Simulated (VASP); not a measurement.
# MoSeO in VASP: notebook

MoSeO is run at these levels: LDA, PBEsol, PBE; tasks: single point.

Program: VASP 6.6.1. These are calculated values, not measurements. Logs are shortened: lines on timing, memory, paths and dates and some standing lists are left out, and cuts for length are marked.

### Step 1. The cell of the first run

The cell holds a slab with vacuum, 3 atoms: a = 3.018 Å, b = 3.018 Å, c = 29.714 Å, α = 90.00°, β = 90.00°, γ = 120.00°.

### Step 2. Single point, LDA

Contents of INCAR:

```
  PREC = Accurate
  ENCUT = 520
  EDIFF = 1E-7
  ISMEAR = -1
  SIGMA = 0.02
  LREAL = F
  LASPH = T
  NELM = 60
  ALGO = Normal
  ISIF = 2
  LWAVE = F
  LCHARG = F
  LDIPOL = T
  IDIPOL = 3
  DIPOL = 0.5 0.5 0.303
  NBANDS = 20
```

Contents of KPOINTS:

```
Automatic mesh
0
Gamma
  12 12 1
```

Contents of POSCAR:

```
MoSeO
1.0
    3.0181759307      0.0000000000      0.0000000000
   -1.5090879654      2.6138170290      0.0000000000
    0.0000000000      0.0000000000     29.7142257640
Mo O Se
1 1 1
Direct
    0.0000000000      0.0000000000      0.3116310877
    0.3333333333      0.6666666667      0.3467294623
    0.6666666667      0.3333333333      0.2502951293
```

Potentials or basis: VASP PAW LDA potentials, release 64 (Mo_sv, O, Se).

Launch:

```
cat potpaw_LDA.64/Mo_sv/POTCAR potpaw_LDA.64/O/POTCAR potpaw_LDA.64/Se/POTCAR > POTCAR
mpirun -np 1 vasp_std > vasp.out
```

OUTCAR:

```text
PREC = Accurate
   ENCUT = 520
   EDIFF = 1E-7
   ISMEAR = -1
   LREAL = F
   LASPH = T
   NELM = 60
   ISIF = 2

 ion  position               nearest neighbor table
   1  0.000  0.000  0.312-   2 2.03   2 2.03   2 2.03   3 2.52   3 2.52   3 2.52
   2  0.333  0.667  0.347-   1 2.03   1 2.03   1 2.03
   3  0.667  0.333  0.250-   1 2.52   1 2.52   1 2.52

  LATTYP: Found a hexagonal cell.
 ALAT       =     3.0181759307
 C/A-ratio  =     9.8450940059

  Lattice vectors:

 A1 = (   3.0181759307,   0.0000000000,   0.0000000000)
 A2 = (  -1.5090879654,   2.6138170290,   0.0000000000)
 A3 = (   0.0000000000,   0.0000000000,  29.7142257640)

Analysis of symmetry for initial positions (statically):
=====================================================================
 Subroutine PRICEL returns:
 Original cell was already a primitive cell.

 Routine SETGRP: Setting up the symmetry group for a
 hexagonal supercell.

 Subroutine GETGRP returns: Found  6 space group operations
 (whereof  6 operations were pure point group operations)
 out of a pool of 24 trial point group operations.

The static configuration has the point symmetry C_3v.

Analysis of symmetry for dynamics (positions and initial velocities):
=====================================================================
 Subroutine PRICEL returns:
 Original cell was already a primitive cell.

 Routine SETGRP: Setting up the symmetry group for a
 hexagonal supercell.

 Subroutine GETGRP returns: Found  6 space group operations
 (whereof  6 operations were pure point group operations)
 out of a pool of 24 trial point group operations.

The dynamic configuration has the point symmetry C_3v.

 Subroutine INISYM returns: Found  6 space group operations
 (whereof  6 operations are pure point group operations),
 and found     1 'primitive' translations

----------------------------------------------------------------------------------------

                                     Primitive cell

  volume of cell :     234.4143

  direct lattice vectors                    reciprocal lattice vectors
     3.018175931  0.000000000  0.000000000     0.331325948  0.191291125  0.000000000
    -1.509087965  2.613817029  0.000000000     0.000000000  0.382582250  0.000000000
     0.000000000  0.000000000 29.714225764     0.000000000  0.000000000  0.033653914

  length of vectors
     3.018175931  3.018175931 29.714225764     0.382582250  0.382582250  0.033653914

  position of ions in fractional coordinates (direct lattice)
     0.000000000  0.000000000  0.311631088
     0.333333333  0.666666667  0.346729462
     0.666666667  0.333333333  0.250295129

  ion indices of the primitive-cell ions
   primitive index   ion index
                 1           1
                 2           2
                 3           3

----------------------------------------------------------------------------------------

 KPOINTS: Automatic mesh

Automatic generation of k-mesh.
 Grid dimensions read from file:
 generate k-points for:   12   12    1

 Generating k-lattice:

  Cartesian coordinates                     Fractional coordinates (reciprocal lattice)
     0.027610496  0.015940927  0.000000000     0.083333333 -0.000000000  0.000000000
     0.000000000  0.031881854  0.000000000     0.000000000  0.083333333  0.000000000
     0.000000000  0.000000000  0.033653914     0.000000000  0.000000000  1.000000000

  Length of vectors
     0.031881854  0.031881854  0.033653914

  Shift w.r.t. Gamma in fractional coordinates (k-lattice)
     0.000000000  0.000000000  0.000000000

 Subroutine IBZKPT returns following result:
 ===========================================

 Found     19 irreducible k-points:

 Following reciprocal coordinates:
            Coordinates               Weight
  0.000000  0.000000  0.000000      1.000000
  0.083333  0.000000  0.000000      6.000000
  0.166667  0.000000  0.000000      6.000000
  0.250000  0.000000  0.000000      6.000000
  0.333333  0.000000  0.000000      6.000000
  0.416667  0.000000  0.000000      6.000000
[... 11 lines left out ...]
  0.333333  0.250000  0.000000     12.000000
  0.333333  0.333333  0.000000      2.000000
   k-points           NKPTS =     19   k-points in BZ     NKDIM =     19   number of bands    NBANDS=     20
   number of dos      NEDOS =    301   number of ions     NIONS =      3
   total plane-waves  NPLWV = 129024
   dimension x,y,z NGX =    24 NGY =   24 NGZ =  224
   dimension x,y,z NGXF=    48 NGYF=   48 NGZF=  448
   ions per type =               1   1   1
   NGX,Y,Z   is equivalent  to a cutoff of  13.22, 13.22, 12.53 a.u.
   NGXF,Y,Z  is equivalent  to a cutoff of  26.44, 26.44, 25.06 a.u.
 SYSTEM =  unknown system
   PREC   = accura    normal or accurate (medium, high low for compatibility)
   ISTART =      0    job   : 0-new  1-cont  2-samecut
   ICHARG =      2    charge: 1-file 2-atom 10-const
   ISPIN  =      1    spin polarized calculation?
   LNONCOLLINEAR =      F non collinear calculations
   LSORBIT =      F    spin-orbit coupling
   LASPH  =      T    aspherical Exc in radial PAW
   ENCUT  =  520.0 eV  38.22 Ry    6.18 a.u.   5.61  5.61 55.25*2*pi/ulx,y,z
   NELM   =     60;   NELMIN=  2; NELMDL= -5     # of ELM steps
   EDIFF  = 0.1E-06   stopping-criterion for ELM
   LREAL  =      F    real-space projection
   EDIFFG = 0.1E-05   stopping-criterion for IOM
   NSW    =      0    number of steps for IOM
   IBRION =     -1    ionic relax: 0-MD 1-quasi-New 2-CG
   NFREE  =      0    steps in history (QN), initial steepest desc. (CG)
   ISIF   =      2    stress and relaxation
   ISYM   =      2    0-nonsym 1-usesym 2-fastsym
   POTIM  = 0.5000    time-step for ionic-motion
   TEBEG  =    0.0;   TEEND  =   0.0 temperature during run
   PSTRESS=    0.0 pullay stress
   NELECT =      26.0000    total number of electrons
   NUPDOWN=      -1.0000    fix difference up-down
   EMIN   =  10.00;   EMAX   =-10.00  energy-range for DOS
   EFERMI =   0.00;   METHOD = LEGACY
   ISMEAR =    -1;   SIGMA  =   0.02  broadening in eV -4-tet -1-fermi 0-gaus
   EFERMI_NEDOS =   21; number of points for ismear=-14 and -15
   IALGO  =     38    algorithm
   IMIX   =      4    mixing-type and parameters
     AMIX     =   0.40;   BMIX     =  1.00
     AMIX_MAG =   1.60;   BMIX_MAG =  1.00
  volume/ion in A,a.u.               =      78.14       527.30
  Fermi-wavevector in a.u.,A,eV,Ry     =   0.786571  1.486404  8.417841  0.618694
  Thomas-Fermi vector in A             =   1.891136
   LORBIT       =      0    0 simple, 1 ext, 2 COOP (PROOUT), +10 PAW based schemes
   GGA     = CA    functional components
   LHFCALC =     F    Hartree Fock is set to
   AEXX    =    0.0000 exact exchange contribution
   IVDW    =     0    specifies the selected vdW correction
   LEPSILON=     F    determine dielectric tensor
   LRPA    =     F    only Hartree local field effects (RPA)
 non-spin polarized calculation
  energy-cutoff  :      520.00
  volume of cell :      234.41
 maximum number of plane-waves:      6399
 NGX is ok and might be reduce to    24
   NGX = 11   NGY = 11   NGZ =111

 number of electron      26.0000002 magnetization

 dipolmoment           0.000000      0.000000      0.075254 electrons x Angstroem

 Free energy of the ion-electron system (eV)
  ---------------------------------------------------
  ext. energy  EPLUGINS =         0.00000000
  ---------------------------------------------------
  free energy    TOTEN  =       -24.87619922 eV

  energy without entropy =      -24.87577285  energy(sigma->0) =      -24.87598603

 E-fermi :  -2.6747     XC(G=0):  -2.5549

 val. band max:       -2.7132030242   @ k =   0.3333   0.3333   0.0000
 cond. band min:      -2.6360011828   @ k =   0.3333   0.3333   0.0000
 fundamental gap:      0.0772018414
 Fermi energy:        -2.6746826041

 k-point     1 :       0.0000    0.0000    0.0000
  band No.  band energies     occupation
      1     -64.4807      2.00000
      2     -38.8342      2.00000
      3     -38.5056      2.00000
      4     -38.5056      2.00000
      5     -22.0711      2.00000
      6     -18.5139      2.00000
[... 12 lines left out ...]
     19       1.7862      0.00000
     20       2.1349      0.00000

 k-point     2 :       0.0833    0.0000    0.0000
  band No.  band energies     occupation
      1     -64.4754      2.00000
      2     -38.8250      2.00000
      3     -38.5536      2.00000
      4     -38.5158      2.00000
      5     -22.0300      2.00000
      6     -18.4209      2.00000
[... 12 lines left out ...]
     19       1.9610      0.00000
     20       2.3625      0.00000

 k-point     3 :       0.1667    0.0000    0.0000
  band No.  band energies     occupation
      1     -64.4608      2.00000
      2     -38.8024      2.00000
      3     -38.6802      2.00000
      4     -38.5435      2.00000
      5     -21.9301      2.00000
      6     -18.1381      2.00000
[... 12 lines left out ...]
     19       2.4352      0.00000
     20       2.9036      0.00000

 k-point     4 :       0.2500    0.0000    0.0000
  band No.  band energies     occupation
      1     -64.4409      2.00000
      2     -38.8699      2.00000
      3     -38.7504      2.00000
      4     -38.5812      2.00000
      5     -21.8224      2.00000
      6     -17.6676      2.00000
[... 314 lines left out ...]
 k-point    18 :       0.3333    0.2500    0.0000
  band No.  band energies     occupation
      1     -64.3934      2.00000
      2     -39.0805      2.00000
      3     -38.8608      2.00000
      4     -38.6685      2.00000
      5     -21.6347      2.00000
      6     -15.9727      2.00000
[... 12 lines left out ...]
     19       5.8652      0.00000
     20       6.4689      0.00000

 k-point    19 :       0.3333    0.3333    0.0000
  band No.  band energies     occupation
      1     -64.3907      2.00000
      2     -39.0308      2.00000
      3     -38.9394      2.00000
      4     -38.6638      2.00000
      5     -21.6209      2.00000
      6     -15.8546      2.00000
[... 12 lines left out ...]
     19       5.3433      0.00000
     20       7.5171      0.00000

------------------------ aborting loop because EDIFF is reached ----------------------------------------

 vacuum level on the upper side and lower side of the slab       (xc-potential included)         0.840        -0.857

  FORCE on cell =-STRESS in cart. coord.  units (eV):
  Direction    XX          YY          ZZ          XY          YZ          ZX
  --------------------------------------------------------------------------------------
  -------------------------------------------------------------------------------------
  Total        0.2614886      0.2614886      0.2119949     -0.0000000      0.0000000     -0.0000000
  in kB        1.7872251      1.7872251      1.4489447     -0.0000000      0.0000000     -0.0000000
  external PRESSURE =       1.6744650 kB  Pullay stress =       0.0000000 kB

 VOLUME and BASIS-vectors are now :
 -----------------------------------------------------------------------------
  energy-cutoff  :      520.00
  volume of cell :      234.41
      direct lattice vectors                 reciprocal lattice vectors
     3.018175931  0.000000000  0.000000000     0.331325948  0.191291125  0.000000000
    -1.509087965  2.613817029  0.000000000     0.000000000  0.382582250  0.000000000
     0.000000000  0.000000000 29.714225764     0.000000000  0.000000000  0.033653914

 POSITION                                       TOTAL-FORCE (eV/Angst)
 -----------------------------------------------------------------------------------
      0.00000      0.00000      9.25988         0.000000     -0.000000      0.002971
     -0.00000      1.74254     10.30280        -0.000000      0.000000      0.082729
      1.50909      0.87127      7.43733         0.000000     -0.000000     -0.085700
 -----------------------------------------------------------------------------------
    total drift:                                0.000000     -0.000000      0.000350

  FREE ENERGIE OF THE ION-ELECTRON SYSTEM (eV)
  ---------------------------------------------------
  free  energy   TOTEN  =       -24.8761992221 eV

  energy  without entropy=      -24.8757728477  energy(sigma->0) =      -24.87598603

 vacuum level on the upper side and lower side of the slab         3.324         1.595
```

Run time: 56 s. Hardware: 1 thread of Intel Xeon 6975P-C (Granite Rapids), shared host; peak memory 0.33 GiB.

What came out:

```
Free energy            : -24.8762 eV
Largest force          : 0.086 eV/Å
Band gap on the k mesh : 0.08 eV
```

Forces on the atoms (eV/Å):
```
Mo   0.000  0.000  0.003
O    0.000  0.000  0.083
Se   0.000  0.000 -0.086
```

[end of part 1 of 2]
